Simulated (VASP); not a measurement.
Wanted: the native input for a VASP 6.6.1 run.

- Task: single point
- Functional: PBE
- Potentials or basis: VASP PAW PBE potentials, release 64 (Te, As)
- Cutoff: 500 eV
- k mesh: 6 × 6 × 6
- Occupations: gaussian, width 0.1 eV
- Spin: no spin polarisation
- Dipole correction: no
- Further INCAR settings: ALGO = Normal; EDIFF = 1e-06; NBANDS = 16

The structure of Te2As lies in POSCAR:

```
Te2As
1.0
    5.3449125481      0.0000000000      0.0000000000
   -2.6724562741      4.6288300477      0.0000000000
    0.0000000000      0.0000000000      3.1479453394
Te As
2 1
Direct
    0.3333333333      0.6666666667      0.5000000000
    0.6666666667      0.3333333333      0.5000000000
    0.0000000000      0.0000000000      0.0000000000
```

These files were run (other wordings do the same):

INCAR

```
PREC = Accurate ; ENCUT = 500
EDIFF = 1E-6 ; ISMEAR = 0
SIGMA = 0.1 ; LREAL = False
LASPH = True ; NELM = 120
ALGO = Normal ; ISIF = 2
LWAVE = False ; LCHARG = False
GGA = PE ; NBANDS = 16
GGA_COMPAT = False
```

KPOINTS

```
Automatic mesh
0
Gamma
  6 6 6
```

Potentials or basis: VASP PAW PBE potentials, release 64 (Te, As).

Launch:

```sh
$ cat potpaw_PBE.64/Te/POTCAR potpaw_PBE.64/As/POTCAR > POTCAR
$ mpirun -np 1 vasp_std > vasp.out
```

Results of the run:

```yaml
Pressure: -0.1 GPa
Band_gap_on_the_k_mesh: zero (an odd number of electrons rules out a gap without spin polarisation)
```

Caveat: spin-orbit coupling is left out, which moves the levels of the heavy elements; an odd number of electrons without spin polarisation forces a metal; a magnetic or distorted state may lie lower.

It took 24 s on 1 thread of Intel(R) Xeon(R) Processor (Emerald Rapids), on a shared host, peak memory 0.2 GiB.
